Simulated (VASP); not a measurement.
# Sc3Fe (Pm-3m) in VASP: notebook, part 2 of 2

VASP 6.6.1. Earlier steps stand in the parts before.

### Step 3. Relaxation of cell and atoms, PBE

INCAR reads:

```
SYSTEM = Sc3Fe
  PREC = Accurate
  ENCUT = 600
  EDIFF = 1E-7
  ISMEAR = 0
  SIGMA = 0.1
  LREAL = .False.
  LASPH = .True.
  NELM = 60
  ALGO = Fast
  ISIF = 3
  LWAVE = .False.
  LCHARG = .False.
  GGA = PE
  IBRION = 2
  NSW = 80
  EDIFFG = -0.01
```

KPOINTS reads:

```
regular mesh
0
Gamma
  10 10 10
  0 0 0
```

POSCAR reads:

```
Sc3Fe
1.0
    4.3341665860      0.0000000000      0.0000000000
    0.0000000000      4.3341665860      0.0000000000
    0.0000000000      0.0000000000      4.3341665860
Sc Fe
3 1
Direct
    0.0000000000      0.5000000000      0.5000000000
    0.5000000000      0.0000000000      0.5000000000
    0.5000000000      0.5000000000      0.0000000000
    0.0000000000      0.0000000000      0.0000000000
```

Potentials or basis: VASP PAW PBE potentials, release 64 (Sc_sv, Fe).

Started as:

```sh
> cat potpaw_PBE.64/Sc_sv/POTCAR potpaw_PBE.64/Fe/POTCAR > POTCAR
> mpirun -np 1 vasp_std > vasp.out
```

OUTCAR:

```text
SYSTEM = Sc3Fe
   PREC = Accurate
   ENCUT = 600
   EDIFF = 1E-7
   ISMEAR = 0
   LREAL = .False.
   LASPH = .True.
   NELM = 60
   ISIF = 3
   GGA = PE
   IBRION = 2
   NSW = 80
   EDIFFG = -0.01

 ion  position               nearest neighbor table
   1  0.000  0.500  0.500-   2 3.06   3 3.06   4 3.06   3 3.06   4 3.06   2 3.06   4 3.06   4 3.06
                             2 3.06   3 3.06   3 3.06   2 3.06
   2  0.500  0.000  0.500-   1 3.06   3 3.06   4 3.06   3 3.06   4 3.06   1 3.06   3 3.06   3 3.06
                             1 3.06   4 3.06   4 3.06   1 3.06
   3  0.500  0.500  0.000-   1 3.06   2 3.06   4 3.06   1 3.06   2 3.06   2 3.06   4 3.06   2 3.06
                             1 3.06   4 3.06   1 3.06   4 3.06
   4  0.000  0.000  0.000-   1 3.06   2 3.06   3 3.06   1 3.06   2 3.06   1 3.06   3 3.06   1 3.06
                             2 3.06   3 3.06   2 3.06   3 3.06

[... 269 lines left out ...]
  ---------------------------------------------------
  ext. energy  EPLUGINS =         0.00000000
  ---------------------------------------------------
  free energy    TOTEN  =       -26.13950825 eV

  energy without entropy =      -26.10439022  energy(sigma->0) =      -26.12194924

 E-fermi :   4.5252     XC(G=0): -10.7707

 val. band max:        4.5171906026   @ k =   0.3000   0.2000   0.0000
 cond. band min:       4.5255420533   @ k =   0.5000   0.4000   0.3000
 fundamental gap:      0.0083514507
 Fermi energy:         4.5252279477

 k-point     1 :       0.0000    0.0000    0.0000
  band No.  band energies     occupation
      1     -44.8057      2.00000
      2     -44.6520      2.00000
      3     -44.6520      2.00000
      4     -23.6749      2.00000
      5     -23.6749      2.00000
      6     -23.6749      2.00000
[... 637 lines left out ...]
     23       5.0488      0.00000
     24       5.6823      0.00000

 [... further k-points ...]
[... 5 lines left out ...]
  --------------------------------------------------------------------------------------
  -------------------------------------------------------------------------------------
  Total        0.0052280      0.0052280      0.0052280      0.0000000     -0.0000000      0.0000000
  in kB        0.1078982      0.1078982      0.1078982      0.0000000     -0.0000000      0.0000000
  external PRESSURE =       0.1078982 kB  Pullay stress =       0.0000000 kB
[... 19 lines left out ...]
  FREE ENERGIE OF THE ION-ELECTRON SYSTEM (eV)
  ---------------------------------------------------
  free  energy   TOTEN  =       -26.1395082489 eV

  energy  without entropy=      -26.1043902230  energy(sigma->0) =      -26.12194924

 reached required accuracy - stopping structural energy minimisation
```

CONTCAR:

```text
Sc3Fe
   1.00000000000000
     4.2658910966966541   -0.0000000000000000    0.0000000000000000
    -0.0000000000000000    4.2658910966966541    0.0000000000000000
    -0.0000000000000000   -0.0000000000000000    4.2658910966966541
  Sc              Fe
     3     1
Direct
     0.0000000000000000    0.5000000000000000    0.5000000000000000
     0.5000000000000000    0.0000000000000000    0.5000000000000000
     0.5000000000000000    0.5000000000000000    0.0000000000000000
     0.0000000000000000    0.0000000000000000    0.0000000000000000

  0.00000000E+00  0.00000000E+00  0.00000000E+00
  0.00000000E+00  0.00000000E+00  0.00000000E+00
  0.00000000E+00  0.00000000E+00  0.00000000E+00
  0.00000000E+00  0.00000000E+00  0.00000000E+00
```

Run time: 5.1 min. Hardware: 1 thread of Intel Xeon 6975P-C (Granite Rapids), shared host; peak memory 0.31 GiB.

What came out:

| Property | Result |
| --- | --- |
| Free energy | -26.1395 eV |
| Relaxed volume | 19.41 Å³/atom |
| Relaxed cell | a = 4.266 Å, b = 4.266 Å, c = 4.266 Å, α = 90.00°, β = 90.00°, γ = 90.00° |
| Space group after relaxing (to 0.1 Å) | Pm-3m (No. 221) |
| Energy gained by relaxing | 9.7 meV/atom |
| Ionic steps | 3 |
| Pressure after relaxing | 0.0 GPa |
| Band gap on the k mesh | zero (an odd number of electrons rules out a gap without spin polarisation) |

The path:
| step | energy change (eV) | largest force (eV/Å) | pressure (GPa) | volume (Å³) |
| --- | --- | --- | --- | --- |
| 1 | 0.0000 | 0.0000 | -3.17 | 81.42 |
| 2 | -0.0366 | 0.0000 | 0.84 | 76.77 |
| 3 | -0.0389 | 0.0000 | 0.01 | 77.63 |

Final structure:
```cif
data_structure
_symmetry_space_group_name_H-M 'P 1'
_symmetry_Int_Tables_number 1
_cell_length_a 4.2659
_cell_length_b 4.2659
_cell_length_c 4.2659
_cell_angle_alpha 90.000
_cell_angle_beta 90.000
_cell_angle_gamma 90.000
_cell_volume 77.63
loop_
_atom_site_label
_atom_site_type_symbol
_atom_site_fract_x
_atom_site_fract_y
_atom_site_fract_z
_atom_site_occupancy
Sc1 Sc 0.00000 0.50000 0.50000 1
Sc2 Sc 0.50000 0.00000 0.50000 1
Sc3 Sc 0.50000 0.50000 0.00000 1
Fe1 Fe 0.00000 0.00000 0.00000 1
```

Caveat: the run has no spin polarisation.

### Step 4. Single point, PBE, collinear spin, ferrimagnetic start

INCAR reads:

```
SYSTEM = Sc3Fe
PREC = Accurate
ENCUT = 520
EDIFF = 1E-6
ISMEAR = 0
SIGMA = 0.1
LREAL = .FALSE.
LASPH = .TRUE.
NELM = 150
ALGO = Fast
ISIF = 2
LWAVE = .FALSE.
LCHARG = .FALSE.
ISPIN = 2
MAGMOM = -0.42 -0.42 -0.42 2.88
LORBIT = 11
LMAXMIX = 4
GGA = PE
NBANDS = 32
```

KPOINTS reads:

```
regular mesh
0
G
  10 10 10
  0 0 0
```

POSCAR is that of step 3.

Started as:

```sh
> cat potpaw_PBE.64/Sc_sv/POTCAR potpaw_PBE.64/Fe/POTCAR > POTCAR
> mpirun -np 1 vasp_std > vasp.out
```

Wall time 1.9 min (1 thread of Intel Xeon 6975P-C (Granite Rapids), shared host); peak memory 0.35 GiB.

Results (log left out):

```
Free energy                                           : -26.4346 eV
Pressure                                              : 0.0 GPa
Net moment                                            : 0.90 μB per cell
Site moments                                          : Sc -0.30; Fe +2.31 μB
Valence electrons inside the program's atomic spheres : Sc 9.46; Fe 6.86
```

Levels at points of the mesh, in eV from the Fermi level:
Spin up:
| k point | band 17 | band 18 | band 19 | band 20 | band 21 | band 22 | band 23 | band 24 | band 25 | band 26 |
| --- | --- | --- | --- | --- | --- | --- | --- | --- | --- | --- |
| (0.00, 0.00, 0.00) | -2.21 | -2.21 | -2.21 | 0.34 | 0.34 | 0.34 | 0.60 | 0.60 | 2.36 | 2.36 |
| (0.50, 0.00, 0.00) | -1.95 | -1.94 | -1.94 | -1.09 | 0.09 | 0.09 | 0.28 | 1.48 | 1.51 | 1.51 |
| (0.50, 0.50, 0.00) | -1.94 | -1.94 | -1.78 | -1.78 | -0.81 | 0.03 | 0.45 | 0.74 | 0.74 | 1.80 |
| (0.50, 0.50, 0.50) | -2.08 | -2.08 | -0.25 | -0.25 | -0.25 | 0.40 | 0.40 | 0.40 | 0.72 | 1.66 |
Spin down:
```
           k point  band 18  band 19  band 20  band 21  band 22  band 23
(0.00, 0.00, 0.00)    -1.32    -1.32     0.65     0.65     0.65     1.82
(0.50, 0.00, 0.00)    -0.53    -0.52    -0.22    -0.22    -0.14     0.55
(0.50, 0.50, 0.00)    -0.49    -0.19    -0.14    -0.01     0.04     0.41
(0.50, 0.50, 0.50)     0.13     0.13     0.42     0.42     0.47     0.47
```

### Step 5. Single point, PBE, collinear spin, ferromagnetic start

INCAR reads:

```
SYSTEM = Sc3Fe
PREC = Accurate
ENCUT = 520
EDIFF = 1E-6
ISMEAR = 0
SIGMA = 0.1
LREAL = .FALSE.
LASPH = .TRUE.
NELM = 150
ALGO = Normal
ISIF = 2
LWAVE = .FALSE.
LCHARG = .TRUE.
ISPIN = 2
MAGMOM = 0 0 0 0.5
LORBIT = 11
LMAXMIX = 4
GGA = PE
LELF = .TRUE.
LVHAR = .TRUE.
NBANDS = 32
```

KPOINTS reads:

```
Automatic mesh
0
G
  10 10 10
  0 0 0
```

POSCAR is that of step 4.

Started as:

```sh
> cat potpaw_PBE.64/Sc_sv/POTCAR potpaw_PBE.64/Fe/POTCAR > POTCAR
> mpirun -np 1 vasp_std > vasp.out
```

Wall time 5.6 min (1 thread of AMD EPYC 7R13 (Zen 3), shared host); peak memory 0.32 GiB.

The run converged. Its results:

- Free energy: -26.4346 eV
- Pressure: 0.1 GPa
- Net moment: 0.90 μB per cell
- Site moments: Sc -0.30; Fe +2.31 μB
- Valence electrons inside the program's atomic spheres: Sc 9.46; Fe 6.86

Levels at points of the mesh, in eV from the Fermi level:
Spin up:
```
           k point  band 18  band 19  band 20  band 21  band 22  band 23  band 24  band 25
(0.00, 0.00, 0.00)    -2.21    -2.21     0.34     0.34     0.34     0.60     0.60     2.36
(0.50, 0.00, 0.00)    -1.94    -1.94    -1.09     0.09     0.09     0.28     1.48     1.51
(0.50, 0.50, 0.00)    -1.94    -1.78    -1.78    -0.81     0.03     0.45     0.74     0.74
(0.50, 0.50, 0.50)    -2.08    -0.25    -0.25    -0.25     0.40     0.40     0.40     0.72
```
Spin down:
| k point | band 18 | band 19 | band 20 | band 21 | band 22 | band 23 |
| --- | --- | --- | --- | --- | --- | --- |
| (0.00, 0.00, 0.00) | -1.32 | -1.32 | 0.65 | 0.65 | 0.65 | 1.82 |
| (0.50, 0.00, 0.00) | -0.53 | -0.53 | -0.22 | -0.22 | -0.14 | 0.55 |
| (0.50, 0.50, 0.00) | -0.49 | -0.19 | -0.14 | -0.01 | 0.04 | 0.41 |
| (0.50, 0.50, 0.50) | 0.13 | 0.13 | 0.42 | 0.42 | 0.47 | 0.47 |

### Step 6. Summary

```csv
task,level,spin,cell,cutoff (eV),gap on the mesh (eV),pressure (GPa),moment (μB)
single point,r2SCAN,off,"a = 4.334 Å, 4 atoms",520,none,-3.7,-
relaxation of cell and atoms,PBE,off,"relaxed from a = 4.334 Å, 4 atoms",600,none,0.0,-
single point,PBE,"collinear, ferrimagnetic start","a = 4.334 Å, 4 atoms",520,none,0.0,0.90
single point,PBE,"collinear, ferromagnetic start","a = 4.334 Å, 4 atoms",520,none,0.1,0.90
```

Alike in all rows: potentials or basis VASP PAW PBE potentials, release 64 (Sc_sv, Fe); k mesh 10 × 10 × 10; smearing gaussian 0.1 eV.

The pressure there spans -3.7 GPa (r2SCAN) to 0.1 GPa (PBE); a positive pressure means that this level wants a larger cell, a negative one a smaller.

Caveats: the cell stands under tension (at least some runs); the PAW data sets were made with another functional, which shifts forces and pressure a little (at least some runs).

Absolute energies hang on the potentials; compare differences alone.
